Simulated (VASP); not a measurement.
# ScAlN2 (Cm) in VASP: notebook

Runs on ScAlN2. Level: PBE. Tasks: single point, relaxation of cell and atoms.

All numbers are computed with VASP 6.6.1; they aren't measurements. Logs are shortened: lines on timing, memory, paths and dates and some standing lists are left out, and cuts for length are marked.

### Step 1. The cell of the first run

Symmetry: Cm, No. 8, monoclinic system. Conventional cell: a = 11.169 Å, b = 3.374 Å, c = 6.082 Å, α = 90.00°, β = 122.49°, γ = 90.00°. Within 2.7 Å of Sc (site symmetry m) lie 5 N at 2.04 to 2.58 Å. Sc (site symmetry m) has 5 N at 2.08 to 2.43 Å within 2.8 Å. Within 2.5 Å of Al (site symmetry m) lie 4 N at 1.86 to 2.00 Å. Al (site symmetry m) has 4 N at 1.92 to 2.00 Å within 2.5 Å. Within 2.6 Å of N (site symmetry m) lie 2 Al at 1.94 Å and 2 Sc at 2.12 to 2.15 Å. Within 2.6 Å of N (site symmetry m) lie 2 Al at 1.92 to 2.00 Å and 3 Sc at 2.08 to 2.58 Å. N (site symmetry m) has 1 Al at 1.86 Å and 3 Sc at 2.04 to 2.09 Å within 2.5 Å. Within 2.6 Å of N (site symmetry m) lie 3 Al at 1.98 to 2.00 Å and 2 Sc at 2.21 to 2.43 Å.

### Step 2. Single point, PBE

File INCAR:

```
PREC     = Accurate       # precision mode
ENCUT    = 520            # plane-wave cutoff, eV
EDIFF    = 1E-6           # SCF threshold, eV
ISMEAR   = 0              # smearing method
SIGMA    = 0.1            # smearing width, eV
LREAL    = False          # projectors in reciprocal space
LASPH    = True           # aspherical terms in the spheres
NELM     = 100            # most SCF steps
ALGO     = Normal         # electronic algorithm
ISIF     = 2              # what is computed and relaxed
LWAVE    = False          # write WAVECAR
LCHARG   = False          # write CHGCAR
GGA      = PE             # functional
NBANDS   = 34             # bands
```

File KPOINTS:

```
Automatic mesh
0
Gamma
  6 6 6
```

File POSCAR:

```
ScAlN2
1.0
   -3.3743709458      0.0000000000      0.0000000000
    0.0000000000      6.0814819194      0.0246277672
    1.6871854729     -3.0626860505     -4.7227346363
Sc Al N
2 2 4
Direct
    0.0203158920      0.3430401025      0.0406317839
    0.7790013786      0.4409084523      0.5580027572
    0.5055653732      0.8525374976      0.0111307464
    0.2486029837      0.9180349995      0.4972059675
    0.7954321515      0.1042273875      0.5908643030
    0.2932748899      0.6554948185      0.5865497799
    0.5570463724      0.1997048239      0.1140927447
    0.0367609587      0.7220519182      0.0735219174
```

Potentials or basis: VASP PAW PBE potentials, release 64 (Sc_sv, Al, N).

Command:

```bash
cat potpaw_PBE.64/Sc_sv/POTCAR potpaw_PBE.64/Al/POTCAR potpaw_PBE.64/N/POTCAR > POTCAR
mpirun -np 1 vasp_std > vasp.out
```

OUTCAR:

```text
PREC = Accurate
   ENCUT = 520
   EDIFF = 1E-6
   ISMEAR = 0
   LREAL = False
   LASPH = True
   NELM = 100
   ISIF = 2
   GGA = PE

 ion  position               nearest neighbor table
   1  0.020  0.343  0.041-   7 2.04   7 2.04   5 2.12   8 2.21   6 2.58   4 3.00   2 3.08   2 3.13
                             2 3.13   4 3.20   4 3.20   3 3.35   3 3.35
   2  0.779  0.441  0.558-   6 2.08   6 2.08   7 2.09   5 2.15   8 2.43   3 2.94   3 2.94   1 3.08
                             1 3.13   1 3.13   3 3.20
   3  0.506  0.853  0.011-   7 1.86   8 1.98   8 1.98   6 2.00   2 2.94   2 2.94   4 3.05   4 3.05
                             4 3.13   2 3.20   1 3.35   1 3.35
   4  0.249  0.918  0.497-   6 1.92   5 1.94   5 1.94   8 2.00   1 3.00   3 3.05   3 3.05   3 3.13
                             1 3.20   1 3.20
   5  0.795  0.104  0.591-   4 1.94   4 1.94   1 2.12   2 2.15
   6  0.293  0.655  0.587-   4 1.92   3 2.00   2 2.08   2 2.08   1 2.58
   7  0.557  0.200  0.114-   3 1.86   1 2.04   1 2.04   2 2.09
   8  0.037  0.722  0.074-   3 1.98   3 1.98   4 2.00   1 2.21   2 2.43

  LATTYP: Found a base centered monoclinic cell.
 ALAT       =    11.1687665660
 B/A-ratio  =     0.3021256578
 C/A-ratio  =     0.5445123909
 COS(beta)  =    -0.5371668657

  Lattice vectors:

 A1 = (  -1.6871854729,   3.0187958689,  -4.6981068691)
 A2 = (   1.6871854729,   3.0187958689,  -4.6981068691)
 A3 = (   0.0000000000,  -6.0814819194,  -0.0246277672)

Analysis of symmetry for initial positions (statically):
=====================================================================
 Subroutine PRICEL returns:
 Original cell was already a primitive cell.

 Routine SETGRP: Setting up the symmetry group for a
 base centered monoclinic supercell.

 Subroutine GETGRP returns: Found  2 space group operations
 (whereof  2 operations were pure point group operations)
 out of a pool of  4 trial point group operations.

The static configuration has the point symmetry C_1h.

Analysis of symmetry for dynamics (positions and initial velocities):
=====================================================================
 Subroutine PRICEL returns:
 Original cell was already a primitive cell.

 Routine SETGRP: Setting up the symmetry group for a
 base centered monoclinic supercell.

 Subroutine GETGRP returns: Found  2 space group operations
 (whereof  2 operations were pure point group operations)
 out of a pool of  4 trial point group operations.

The dynamic configuration has the point symmetry C_1h.

 Subroutine INISYM returns: Found  2 space group operations
 (whereof  2 operations are pure point group operations),
 and found     1 'primitive' translations

----------------------------------------------------------------------------------------

                                     Primitive cell

  volume of cell :      96.6615

  direct lattice vectors                    reciprocal lattice vectors
    -3.374370946  0.000000000  0.000000000    -0.296351532  0.000429867 -0.106149633
     0.000000000  6.081481919  0.024627767     0.000000000  0.164866575 -0.106915717
     1.687185473 -3.062686050 -4.722734636     0.000000000  0.000859734 -0.212299266

  length of vectors
     3.374370946  6.081531786  5.876296717     0.314789072  0.196499257  0.212301006

  position of ions in fractional coordinates (direct lattice)
     0.020315892  0.343040102  0.040631784
     0.779001379  0.440908452  0.558002757
     0.505565373  0.852537498  0.011130746
     0.248602984  0.918035000  0.497205968
     0.795432152  0.104227388  0.590864303
     0.293274890  0.655494819  0.586549780
     0.557046372  0.199704824  0.114092745
     0.036760959  0.722051918  0.073521917

  ion indices of the primitive-cell ions
   primitive index   ion index
                 1           1
                 2           2
                 3           3
                 4           4
                 5           5
                 6           6
                 7           7
                 8           8

----------------------------------------------------------------------------------------

 KPOINTS: Automatic mesh

Automatic generation of k-mesh.
 Grid dimensions read from file:
 generate k-points for:    6    6    6

 Generating k-lattice:

  Cartesian coordinates                     Fractional coordinates (reciprocal lattice)
    -0.049391922  0.000071645 -0.017691605     0.166666667  0.000000000 -0.000000000
     0.000000000  0.027477763 -0.017819286     0.000000000  0.166666667  0.000000000
     0.000000000  0.000143289 -0.035383211     0.000000000  0.000000000  0.166666667

  Length of vectors
     0.052464845  0.032749876  0.035383501

  Shift w.r.t. Gamma in fractional coordinates (k-lattice)
     0.000000000  0.000000000  0.000000000

 Subroutine IBZKPT returns following result:
 ===========================================

 Found     68 irreducible k-points:

 Following reciprocal coordinates:
            Coordinates               Weight
  0.000000  0.000000  0.000000      1.000000
  0.166667 -0.000000  0.000000      4.000000
  0.333333  0.000000 -0.000000      4.000000
  0.500000 -0.000000  0.000000      2.000000
  0.000000  0.166667  0.000000      2.000000
  0.166667  0.166667  0.000000      4.000000
[... 16 lines left out ...]
  0.333333 -0.000000  0.166667      4.000000
  0.500000 -0.000000  0.166667      4.000000
 [... further k-points ...]
   k-points           NKPTS =     68   k-points in BZ     NKDIM =     68   number of bands    NBANDS=     34
   number of dos      NEDOS =    301   number of ions     NIONS =      8
   total plane-waves  NPLWV =  64512
   dimension x,y,z NGX =    28 NGY =   48 NGZ =   48
   dimension x,y,z NGXF=    56 NGYF=   96 NGZF=   96
   ions per type =               2   2   4
   NGX,Y,Z   is equivalent  to a cutoff of  13.79, 13.12, 13.58 a.u.
   NGXF,Y,Z  is equivalent  to a cutoff of  27.59, 26.24, 27.16 a.u.
 SYSTEM =  unknown system
   PREC   = accura    normal or accurate (medium, high low for compatibility)
   ISTART =      0    job   : 0-new  1-cont  2-samecut
   ICHARG =      2    charge: 1-file 2-atom 10-const
   ISPIN  =      1    spin polarized calculation?
   LNONCOLLINEAR =      F non collinear calculations
   LSORBIT =      F    spin-orbit coupling
   LASPH  =      T    aspherical Exc in radial PAW
   ENCUT  =  520.0 eV  38.22 Ry    6.18 a.u.   6.27 11.31 10.93*2*pi/ulx,y,z
   NELM   =    100;   NELMIN=  2; NELMDL= -5     # of ELM steps
   EDIFF  = 0.1E-05   stopping-criterion for ELM
   LREAL  =      F    real-space projection
   EDIFFG = 0.1E-04   stopping-criterion for IOM
   NSW    =      0    number of steps for IOM
   IBRION =     -1    ionic relax: 0-MD 1-quasi-New 2-CG
   NFREE  =      0    steps in history (QN), initial steepest desc. (CG)
   ISIF   =      2    stress and relaxation
   ISYM   =      2    0-nonsym 1-usesym 2-fastsym
   POTIM  = 0.5000    time-step for ionic-motion
   TEBEG  =    0.0;   TEEND  =   0.0 temperature during run
   PSTRESS=    0.0 pullay stress
   NELECT =      48.0000    total number of electrons
   NUPDOWN=      -1.0000    fix difference up-down
   EMIN   =  10.00;   EMAX   =-10.00  energy-range for DOS
   EFERMI =   0.00;   METHOD = LEGACY
   ISMEAR =     0;   SIGMA  =   0.10  broadening in eV -4-tet -1-fermi 0-gaus
   EFERMI_NEDOS =   21; number of points for ismear=-14 and -15
   IALGO  =     38    algorithm
   IMIX   =      4    mixing-type and parameters
     AMIX     =   0.40;   BMIX     =  1.00
     AMIX_MAG =   1.60;   BMIX_MAG =  1.00
  volume/ion in A,a.u.               =      12.08        81.54
  Fermi-wavevector in a.u.,A,eV,Ry     =   1.296395  2.449831 22.866493  1.680640
  Thomas-Fermi vector in A             =   2.427854
   LORBIT       =      0    0 simple, 1 ext, 2 COOP (PROOUT), +10 PAW based schemes
   GGA     = PE    functional components
   LHFCALC =     F    Hartree Fock is set to
   AEXX    =    0.0000 exact exchange contribution
   IVDW    =     0    specifies the selected vdW correction
   LEPSILON=     F    determine dielectric tensor
   LRPA    =     F    only Hartree local field effects (RPA)
 non-spin polarized calculation
 Gauss-broadening in eV      SIGMA  =   0.10
  energy-cutoff  :      520.00
  volume of cell :       96.66
 maximum number of plane-waves:      2634
 NGX is ok and might be reduce to    28
   NGX = 13   NGY = 23   NGZ = 21

 number of electron      48.0000001 magnetization

 Free energy of the ion-electron system (eV)
  ---------------------------------------------------
  ext. energy  EPLUGINS =         0.00000000
  ---------------------------------------------------
  free energy    TOTEN  =       -65.01653861 eV

  energy without entropy =      -65.01653861  energy(sigma->0) =      -65.01653861

 E-fermi :   5.4593     XC(G=0): -10.8118

 val. band max:        5.0615265655   @ k =   0.0000   0.0000   0.0000
 cond. band min:       7.2390865014   @ k =   0.3333  -0.0000   0.3333
 fundamental gap:      2.1775599358
 Fermi energy:         5.4593166826

 k-point     1 :       0.0000    0.0000    0.0000
  band No.  band energies     occupation
      1     -42.6108      2.00000
      2     -42.5396      2.00000
      3     -21.5781      2.00000
      4     -21.3617      2.00000
      5     -21.2820      2.00000
      6     -21.2482      2.00000
[... 26 lines left out ...]
     33      11.5388      0.00000
     34      11.7793      0.00000

 k-point     2 :       0.1667   -0.0000    0.0000
  band No.  band energies     occupation
      1     -42.6031      2.00000
      2     -42.5384      2.00000
      3     -21.5626      2.00000
      4     -21.3799      2.00000
      5     -21.3223      2.00000
      6     -21.2742      2.00000
[... 26 lines left out ...]
     33      11.5321      0.00000
     34      11.8285      0.00000
[... 775 lines left out ...]
     33      11.2086      0.00000
     34      11.6377      0.00000

 k-point    24 :       0.5000   -0.0000    0.1667
  band No.  band energies     occupation
      1     -42.5771      2.00000
      2     -42.5377      2.00000
      3     -21.6000      2.00000
      4     -21.5361      2.00000
      5     -21.3461      2.00000
      6     -21.3034      2.00000
[... 26 lines left out ...]
     33      11.1840      0.00000
     34      11.8685      0.00000

 [... further k-points ...]

------------------------ aborting loop because EDIFF is reached ----------------------------------------

  FORCE on cell =-STRESS in cart. coord.  units (eV):
  Direction    XX          YY          ZZ          XY          YZ          ZX
  --------------------------------------------------------------------------------------
  -------------------------------------------------------------------------------------
  Total        0.2444066      0.4422603      0.1970660      0.0000000      0.0130400      0.0000000
  in kB        4.0510697      7.3305197      3.2663933      0.0000000      0.2161404      0.0000000
  external PRESSURE =       4.8826609 kB  Pullay stress =       0.0000000 kB

 VOLUME and BASIS-vectors are now :
 -----------------------------------------------------------------------------
  energy-cutoff  :      520.00
  volume of cell :       96.66
      direct lattice vectors                 reciprocal lattice vectors
    -3.374370946  0.000000000  0.000000000    -0.296351532  0.000429867 -0.106149633
     0.000000000  6.081481919  0.024627767     0.000000000  0.164866575 -0.106915717
     1.687185473 -3.062686050 -4.722734636     0.000000000  0.000859734 -0.212299266

 POSITION                                       TOTAL-FORCE (eV/Angst)
 -----------------------------------------------------------------------------------
     -0.00000      1.96175     -0.18344        -0.000000      0.032217     -0.034062
     -1.68719      0.97239     -2.62444         0.000000     -0.002435     -0.019613
     -1.68719      5.15060     -0.03157         0.000000     -0.020444     -0.028867
      0.00000      4.06023     -2.32556         0.000000     -0.012982      0.021290
     -1.68719     -1.17577     -2.78793         0.000000     -0.045150      0.061113
      0.00000      2.18996     -2.75398         0.000000      0.058155     -0.003805
     -1.68719      0.86507     -0.53391        -0.000000     -0.061882      0.034734
      0.00000      4.16597     -0.32944         0.000000      0.052522     -0.030789
 -----------------------------------------------------------------------------------
    total drift:                                0.000011     -0.000195      0.000304

  FREE ENERGIE OF THE ION-ELECTRON SYSTEM (eV)
  ---------------------------------------------------
  free  energy   TOTEN  =       -65.0165386100 eV

  energy  without entropy=      -65.0165386100  energy(sigma->0) =      -65.01653861
```

Run time: 5 min. Hardware: 1 thread of AMD EPYC 7R43 (Zen 3), shared host; peak memory 0.33 GiB.

Results:

```
Free energy            : -65.0165 eV
Pressure               : 0.5 GPa
Largest force          : 0.076 eV/Å
Band gap on the k mesh : 2.18 eV (least direct gap 2.64 eV)
```

Forces on the atoms (eV/Å):
```
Sc   0.000  0.032 -0.034
Sc   0.000 -0.002 -0.020
Al   0.000 -0.020 -0.029
Al   0.000 -0.013  0.021
N    0.000 -0.045  0.061
N    0.000  0.058 -0.004
N    0.000 -0.062  0.035
N    0.000  0.053 -0.031
```

Stress tensor (GPa, compression positive):
```
0.41 0.00 0.00
0.00 0.73 0.02
0.00 0.02 0.33
```

A k mesh can miss the band edges.

### Step 3. Relaxation of cell and atoms, PBE

This run uses another cell than the first one, of 12.35 Å³/atom.

File INCAR:

```
SYSTEM = ScAlN2
PREC = Accurate
ENCUT = 600
EDIFF = 1E-6
ISMEAR = 0
SIGMA = 0.1
LREAL = .False.
LASPH = .True.
NELM = 100
ALGO = Normal
ISIF = 3
LWAVE = .False.
LCHARG = .False.
GGA = PE
IBRION = 2
NSW = 100
EDIFFG = -0.05
```

File KPOINTS:

```
regular mesh
0
Gamma
  6 6 6
  0 0 0
```

File POSCAR:

```
ScAlN2
1.0
   -3.3310000000      0.0000000000      0.0000000000
    0.0000000000      5.7694612400      0.0000000000
    1.6655000000     -2.8847306200     -5.1410000000
Sc Al N
2 2 4
Direct
    0.0000000000      0.3333333300      0.0000000000
    0.7500000000      0.4166666700      0.5000000000
    0.5000000000      0.8333333300      0.0000000000
    0.2500000000      0.9166666700      0.5000000000
    0.8090000000      0.1423333300      0.6180000000
    0.3090000000      0.6423333300      0.6180000000
    0.5590000000      0.2256666700      0.1180000000
    0.0590000000      0.7256666700      0.1180000000
```

Potentials or basis: VASP PAW PBE potentials, release 64 (Sc_sv, Al, N).

Command:

```bash
cat potpaw_PBE.64/Sc_sv/POTCAR potpaw_PBE.64/Al/POTCAR potpaw_PBE.64/N/POTCAR > POTCAR
mpirun -np 1 vasp_std > vasp.out
```

Run time: 62 min. Hardware: 1 thread of Intel Xeon Platinum 8488C (Sapphire Rapids), shared host; peak memory 0.41 GiB.

The run converged. Its results:

- Free energy: -65.0281 eV
- Relaxed volume: 12.08 Å³/atom
- Relaxed cell: a = 3.380 Å, b = 6.111 Å, c = 5.860 Å, α = 121.90°, β = 106.77°, γ = 90.00°
- Space group after relaxing (to 0.1 Å): Cm (No. 8)
- Energy gained by relaxing: 109.3 meV/atom
- Ionic steps: 28
- Pressure after relaxing: -0.1 GPa
- Largest force after relaxing: 0.036 eV/Å
- Band gap on the k mesh: 2.05 eV (least direct gap 2.55 eV)

Forces in eV/Å, atoms in the order of the input:
```
Sc   0.000 -0.034  0.011
Sc   0.000  0.021  0.005
Al   0.000 -0.022 -0.020
Al   0.000 -0.003 -0.010
N    0.000  0.016  0.013
N    0.000 -0.009 -0.008
N    0.000  0.033  0.002
N    0.000 -0.002  0.008
```

Stress tensor (GPa, compression positive):
```
-0.17  0.00  0.00
 0.00 -0.01  0.04
 0.00  0.04 -0.06
```

The path:
```
step  energy change (eV)  largest force (eV/Å)  pressure (GPa)  volume (Å³)
   1              0.0000                3.2221            5.59        98.80
   2             -0.5491                0.7968           -7.06       105.08
   3             -0.6223                0.6204           -4.49       103.36
   4             -0.7153                0.5278            1.43        99.16
   5             -0.7197                0.3897            0.31        99.88
   6             -0.7430                0.3096            0.30        99.77
   7             -0.7488                0.4225            0.34        99.67
   8             -0.7653                0.3388           -0.06        99.81
   9             -0.7873                0.2129           -1.24       100.20
  10             -0.8029                0.2280            0.16        99.17
  11             -0.8045                0.3357            0.77        98.74
  12             -0.8163                0.2160            0.41        98.72
  13             -0.8204                0.3693            0.05        98.70
  14             -0.8308                0.2180           -0.49        98.74
  15             -0.8324                0.2495           -0.81        98.76
  16             -0.8429                0.1389            0.13        97.95
  17             -0.8444                0.1615            0.64        97.54
  18             -0.8539                0.2018            0.06        97.54
  19             -0.8560                0.2804           -0.33        97.53
  20             -0.8646                0.1615           -0.29        97.19
  21             -0.8652                0.2153           -0.27        97.07
  22             -0.8696                0.1296            0.25        96.66
  23             -0.8696                0.1430            0.31        96.61
  24             -0.8723                0.0930           -0.07        96.73
  25             -0.8725                0.1127           -0.21        96.78
  26             -0.8739                0.0596            0.08        96.59
  27             -0.8739                0.0656            0.12        96.56
  28             -0.8742                0.0356           -0.08        96.65
```

Final structure:
```
Sc Al N
1.0
    -3.38043    0.00000    0.00000
     0.00000    6.11085    0.02375
     1.69021   -3.07851   -4.69058
Sc Al N
2 2 4
Direct
  0.02193 0.34527 0.04385
  0.77994 0.44134 0.55988
  0.50673 0.85376 0.01345
  0.24941 0.91866 0.49882
  0.79426 0.10293 0.58852
  0.29173 0.65402 0.58346
  0.55568 0.19775 0.11136
  0.03633 0.72226 0.07266
```

Levels at points of the mesh, in eV from the valence-band top:
| k point | band 22 | band 23 | band 24 | band 25 | band 26 | band 27 |
| --- | --- | --- | --- | --- | --- | --- |
| (0.00, 0.00, 0.00) | -1.51 | -1.45 | 0.00 | 2.55 | 3.36 | 3.88 |
| (0.50, 0.00, 0.00) | -1.55 | -1.12 | -0.80 | 2.83 | 3.01 | 3.37 |
| (0.00, 0.50, 0.00) | -1.26 | -1.12 | -0.92 | 3.14 | 3.76 | 3.87 |
| (0.00, 0.50, 0.50) | -1.20 | -1.11 | -0.86 | 3.12 | 3.66 | 3.95 |
| (0.50, 0.50, 0.00) | -1.30 | -0.88 | -0.56 | 2.63 | 3.32 | 3.53 |
| (0.00, 0.00, 0.50) | -1.81 | -1.27 | -1.13 | 3.13 | 3.46 | 3.50 |

Caveat: the relaxation stopped at a loose force limit of 0.05 eV/Å, so its end isn't a converged minimum.
